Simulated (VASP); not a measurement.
# CoSi2 (R-3m) in VASP: single point with PBE

Aim: the single point of CoSi2 with PBE.

All numbers are computed with VASP 6.6.1; they aren't measurements. Logs are shortened: lines on timing, memory, paths and dates and some standing lists are left out, and cuts for length are marked.

**1. The cell of the first run**

The structure is trigonal, space group R-3m (No. 166). The conventional cell has a = 3.790 Å, b = 3.790 Å, c = 9.284 Å, α = 90.00°, β = 90.00°, γ = 120.00°. Co (site symmetry -3m) has 8 Si at 2.06 to 2.42 Å within 2.7 Å. Within 2.7 Å of Si (site symmetry 3m) lie 4 Co at 2.06 to 2.42 Å and 3 Si at 2.42 Å.

**2. Single point, PBE (atoms displaced along a vibrational mode)**

Input file INCAR:

```
ALGO = Normal
EDIFF = 1E-7
ENCUT = 520
GGA = PE
ISIF = 2
ISMEAR = 0
LASPH = True
LCHARG = False
LREAL = False
LWAVE = False
NBANDS = 16
NELM = 80
PREC = Accurate
SIGMA = 0.15
```

Input file KPOINTS:

```
k-points
0
Gamma
  16 16 16
```

Input file POSCAR:

```
CoSi2
1.0
    0.0000000000      2.6799390597      2.6799390597
    2.6799390597      0.0000000000      2.6799390597
    2.6799390597      2.6799390597      0.0000000000
Co Si
1 2
Direct
    0.0000000000      0.0000000000      0.0000000000
    0.2217242739      0.2217242739      0.2217242739
    0.7782757261      0.7782757261      0.7782757261
```

Potentials or basis: VASP PAW PBE potentials, release 64 (Co, Si).

Command:

```console
$ cat potpaw_PBE.64/Co/POTCAR potpaw_PBE.64/Si/POTCAR > POTCAR
$ mpirun -np 1 vasp_std > vasp.out
```

OUTCAR:

```text
EDIFF = 1E-7
   ENCUT = 520
   GGA = PE
   ISIF = 2
   ISMEAR = 0
   LASPH = True
   LREAL = False
   NELM = 80
   PREC = Accurate

 ion  position               nearest neighbor table
   1  0.000  0.000  0.000-   2 2.06   3 2.06   3 2.42   3 2.42   3 2.42   2 2.42   2 2.42   2 2.42

   2  0.222  0.222  0.222-   1 2.06   3 2.42   3 2.42   3 2.42   1 2.42   1 2.42   1 2.42   3 3.01
                             3 3.01   3 3.01
   3  0.778  0.778  0.778-   1 2.06   2 2.42   2 2.42   2 2.42   1 2.42   1 2.42   1 2.42   2 3.01
                             2 3.01   2 3.01

  LATTYP: Found a face centered cubic cell.
 ALAT       =     5.3598781194

  Lattice vectors:

 A1 = (   0.0000000000,   2.6799390597,   2.6799390597)
 A2 = (   2.6799390597,   0.0000000000,   2.6799390597)
 A3 = (   2.6799390597,   2.6799390597,   0.0000000000)

Analysis of symmetry for initial positions (statically):
=====================================================================
 Subroutine PRICEL returns:
 Original cell was already a primitive cell.

 Routine SETGRP: Setting up the symmetry group for a
 face centered cubic supercell.

 Subroutine GETGRP returns: Found 12 space group operations
 (whereof 12 operations were pure point group operations)
 out of a pool of 48 trial point group operations.

The static configuration has the point symmetry D_3d.

Analysis of symmetry for dynamics (positions and initial velocities):
=====================================================================
 Subroutine PRICEL returns:
 Original cell was already a primitive cell.

 Routine SETGRP: Setting up the symmetry group for a
 face centered cubic supercell.

 Subroutine GETGRP returns: Found 12 space group operations
 (whereof 12 operations were pure point group operations)
 out of a pool of 48 trial point group operations.

The dynamic configuration has the point symmetry D_3d.

 Subroutine INISYM returns: Found 12 space group operations
 (whereof 12 operations are pure point group operations),
 and found     1 'primitive' translations

----------------------------------------------------------------------------------------

                                     Primitive cell

  volume of cell :      38.4950

  direct lattice vectors                    reciprocal lattice vectors
     0.000000000  2.679939060  2.679939060    -0.186571407  0.186571407  0.186571407
     2.679939060  0.000000000  2.679939060     0.186571407 -0.186571407  0.186571407
     2.679939060  2.679939060  0.000000000     0.186571407  0.186571407 -0.186571407

  length of vectors
     3.790006165  3.790006165  3.790006165     0.323151155  0.323151155  0.323151155

  position of ions in fractional coordinates (direct lattice)
     0.000000000  0.000000000  0.000000000
     0.221724274  0.221724274  0.221724274
     0.778275726  0.778275726  0.778275726

  ion indices of the primitive-cell ions
   primitive index   ion index
                 1           1
                 2           2
                 3           3

----------------------------------------------------------------------------------------

 KPOINTS: k-points

Automatic generation of k-mesh.
 Grid dimensions read from file:
 generate k-points for:   16   16   16

 Generating k-lattice:

  Cartesian coordinates                     Fractional coordinates (reciprocal lattice)
    -0.011660713  0.011660713  0.011660713     0.062500000  0.000000000  0.000000000
     0.011660713 -0.011660713  0.011660713     0.000000000  0.062500000  0.000000000
     0.011660713  0.011660713 -0.011660713     0.000000000  0.000000000  0.062500000

  Length of vectors
     0.020196947  0.020196947  0.020196947

  Shift w.r.t. Gamma in fractional coordinates (k-lattice)
     0.000000000  0.000000000  0.000000000

 Subroutine IBZKPT returns following result:
 ===========================================

 Found    417 irreducible k-points:

 Following reciprocal coordinates:
            Coordinates               Weight
  0.000000  0.000000  0.000000      1.000000
  0.062500  0.000000  0.000000      6.000000
  0.062500  0.062500  0.062500      2.000000
  0.125000  0.000000  0.000000      6.000000
  0.125000  0.125000  0.125000      2.000000
  0.187500  0.000000  0.000000      6.000000
[... 16 lines left out ...]
  0.062500  0.062500 -0.125000      6.000000
  0.187500  0.125000  0.187500      6.000000
 [... further k-points ...]
   k-points           NKPTS =    417   k-points in BZ     NKDIM =    417   number of bands    NBANDS=     16
   number of dos      NEDOS =    301   number of ions     NIONS =      3
   total plane-waves  NPLWV =  21952
   dimension x,y,z NGX =    28 NGY =   28 NGZ =   28
   dimension x,y,z NGXF=    56 NGYF=   56 NGZF=   56
   ions per type =               1   2
   NGX,Y,Z   is equivalent  to a cutoff of  12.28, 12.28, 12.28 a.u.
   NGXF,Y,Z  is equivalent  to a cutoff of  24.56, 24.56, 24.56 a.u.
 SYSTEM =  unknown system
   PREC   = accura    normal or accurate (medium, high low for compatibility)
   ISTART =      0    job   : 0-new  1-cont  2-samecut
   ICHARG =      2    charge: 1-file 2-atom 10-const
   ISPIN  =      1    spin polarized calculation?
   LNONCOLLINEAR =      F non collinear calculations
   LSORBIT =      F    spin-orbit coupling
   LASPH  =      T    aspherical Exc in radial PAW
   ENCUT  =  520.0 eV  38.22 Ry    6.18 a.u.   7.05  7.05  7.05*2*pi/ulx,y,z
   NELM   =     80;   NELMIN=  2; NELMDL= -5     # of ELM steps
   EDIFF  = 0.1E-06   stopping-criterion for ELM
   LREAL  =      F    real-space projection
   EDIFFG = 0.1E-05   stopping-criterion for IOM
   NSW    =      0    number of steps for IOM
   IBRION =     -1    ionic relax: 0-MD 1-quasi-New 2-CG
   NFREE  =      0    steps in history (QN), initial steepest desc. (CG)
   ISIF   =      2    stress and relaxation
   ISYM   =      2    0-nonsym 1-usesym 2-fastsym
   POTIM  = 0.5000    time-step for ionic-motion
   TEBEG  =    0.0;   TEEND  =   0.0 temperature during run
   PSTRESS=    0.0 pullay stress
   NELECT =      17.0000    total number of electrons
   NUPDOWN=      -1.0000    fix difference up-down
   EMIN   =  10.00;   EMAX   =-10.00  energy-range for DOS
   EFERMI =   0.00;   METHOD = LEGACY
   ISMEAR =     0;   SIGMA  =   0.15  broadening in eV -4-tet -1-fermi 0-gaus
   EFERMI_NEDOS =   21; number of points for ismear=-14 and -15
   IALGO  =     38    algorithm
   IMIX   =      4    mixing-type and parameters
     AMIX     =   0.40;   BMIX     =  1.00
     AMIX_MAG =   1.60;   BMIX_MAG =  1.00
  volume/ion in A,a.u.               =      12.83        86.59
  Fermi-wavevector in a.u.,A,eV,Ry     =   1.246684  2.355890 21.146444  1.554220
  Thomas-Fermi vector in A             =   2.380850
   LORBIT       =      0    0 simple, 1 ext, 2 COOP (PROOUT), +10 PAW based schemes
   GGA     = PE    functional components
   LHFCALC =     F    Hartree Fock is set to
   AEXX    =    0.0000 exact exchange contribution
   IVDW    =     0    specifies the selected vdW correction
   LEPSILON=     F    determine dielectric tensor
   LRPA    =     F    only Hartree local field effects (RPA)
 non-spin polarized calculation
 Gauss-broadening in eV      SIGMA  =   0.15
  energy-cutoff  :      520.00
  volume of cell :       38.50
 maximum number of plane-waves:      1056
   NGX = 15   NGY = 15   NGZ = 15

 number of electron      16.9999994 magnetization

 Free energy of the ion-electron system (eV)
  ---------------------------------------------------
  ext. energy  EPLUGINS =         0.00000000
  ---------------------------------------------------
  free energy    TOTEN  =       -18.37243547 eV

  energy without entropy =      -18.36236159  energy(sigma->0) =      -18.36739853

 E-fermi :  10.1248     XC(G=0): -11.6916

 val. band max:       10.1204191790   @ k =  -0.1250   0.1250   0.0000
 cond. band min:      10.1264895867   @ k =   0.2500   0.1250   0.0000
 fundamental gap:      0.0060704077
 Fermi energy:        10.1247851274

 k-point     1 :       0.0000    0.0000    0.0000
  band No.  band energies     occupation
      1      -3.2501      2.00000
      2       5.7751      2.00000
      3       5.7751      2.00000
      4       5.8308      2.00000
      5       8.2328      2.00000
      6       8.2328      2.00000
[... 8 lines left out ...]
     15      15.7197      0.00000
     16      18.2356      0.00000

 k-point     2 :       0.0625    0.0000    0.0000
  band No.  band energies     occupation
      1      -3.1928      2.00000
      2       5.6368      2.00000
      3       5.7701      2.00000
      4       5.8508      2.00000
      5       8.2063      2.00000
      6       8.2285      2.00000
[... 8 lines left out ...]
     15      15.6878      0.00000
     16      17.7667      0.00000

 k-point     3 :       0.0625    0.0625    0.0625
  band No.  band energies     occupation
      1      -3.1909      2.00000
      2       5.7196      2.00000
      3       5.8121      2.00000
      4       5.8121      2.00000
      5       8.1957      2.00000
      6       8.1957      2.00000
[... 8 lines left out ...]
     15      15.6277      0.00000
     16      18.0218      0.00000

 k-point     4 :       0.1250    0.0000    0.0000
  band No.  band energies     occupation
      1      -3.0218      2.00000
      2       5.2318      2.00000
      3       5.7537      2.00000
      4       5.9252      2.00000
      5       8.1421      2.00000
      6       8.2246      2.00000
[... 8 lines left out ...]
     15      15.6891      0.00000
     16      17.4004      0.00000
[... 324 lines left out ...]
 k-point    22 :       0.1875    0.0625    0.0000
  band No.  band energies     occupation
      1      -2.7936      2.00000
      2       4.8440      2.00000
      3       5.7280      2.00000
      4       6.0055      2.00000
      5       8.0083      2.00000
      6       8.2467      2.00000
[... 8 lines left out ...]
     15      16.1685      0.00000
     16      17.6953      0.00000

 k-point    23 :       0.0625    0.0625   -0.1250
  band No.  band energies     occupation
      1      -2.7967      2.00000
      2       4.7809      2.00000
      3       5.6930      2.00000
      4       5.9698      2.00000
      5       7.9810      2.00000
      6       8.3325      2.00000
[... 8 lines left out ...]
     15      16.0431      0.00000
     16      17.3729      0.00000

 k-point    24 :       0.1875    0.1250    0.1875
  band No.  band energies     occupation
      1      -2.7828      2.00000
      2       5.0554      2.00000
      3       6.0073      2.00000
      4       6.0089      2.00000
      5       7.8870      2.00000
      6       8.0931      2.00000
[... 8 lines left out ...]
     15      16.7665      0.00000
     16      17.8244      0.00000

 [... further k-points ...]

------------------------ aborting loop because EDIFF is reached ----------------------------------------

  FORCE on cell =-STRESS in cart. coord.  units (eV):
  Direction    XX          YY          ZZ          XY          YZ          ZX
  --------------------------------------------------------------------------------------
  -------------------------------------------------------------------------------------
  Total        2.9162876      2.9162876      2.9162876      3.8136578      3.8136578      3.8136578
  in kB      121.3769400    121.3769400    121.3769400    158.7258108    158.7258108    158.7258108
  external PRESSURE =     121.3769400 kB  Pullay stress =       0.0000000 kB

 VOLUME and BASIS-vectors are now :
 -----------------------------------------------------------------------------
  energy-cutoff  :      520.00
  volume of cell :       38.50
      direct lattice vectors                 reciprocal lattice vectors
     0.000000000  2.679939060  2.679939060    -0.186571407  0.186571407  0.186571407
     2.679939060  0.000000000  2.679939060     0.186571407 -0.186571407  0.186571407
     2.679939060  2.679939060  0.000000000     0.186571407  0.186571407 -0.186571407

 POSITION                                       TOTAL-FORCE (eV/Angst)
 -----------------------------------------------------------------------------------
      0.00000      0.00000      0.00000         0.000000     -0.000000     -0.000000
      1.18842      1.18842      1.18842         2.343315      2.343315      2.343315
      4.17146      4.17146      4.17146        -2.343315     -2.343315     -2.343315
 -----------------------------------------------------------------------------------
    total drift:                                0.000000     -0.000000     -0.000000

  FREE ENERGIE OF THE ION-ELECTRON SYSTEM (eV)
  ---------------------------------------------------
  free  energy   TOTEN  =       -18.3724354700 eV

  energy  without entropy=      -18.3623615889  energy(sigma->0) =      -18.36739853
```

It took 5.4 min on 1 thread of Intel Xeon Platinum 8375C at 2.90GHz (Ice Lake), shared host; peak memory 0.36 GiB.

What came out:

| Item | Value |
| --- | --- |
| Free energy | -18.3724 eV |
| Pressure | 12.1 GPa |
| Largest force | 4.059 eV/Å |
| Band gap on the k mesh | zero (an odd number of electrons rules out a gap without spin polarisation) |

Forces on the atoms (eV/Å):
```
Co   0.000  0.000  0.000
Si   2.343  2.343  2.343
Si  -2.343 -2.343 -2.343
```

Stress tensor (GPa, compression positive):
```
12.14 15.87 15.87
15.87 12.14 15.87
15.87 15.87 12.14
```

Caveat: the cell differs from its parent crystal (atoms displaced along a vibrational mode); the cell stands under pressure; the run has no spin polarisation; forces of over 1 eV/Å act on the atoms, so gaps and moduli don't describe the material at rest.
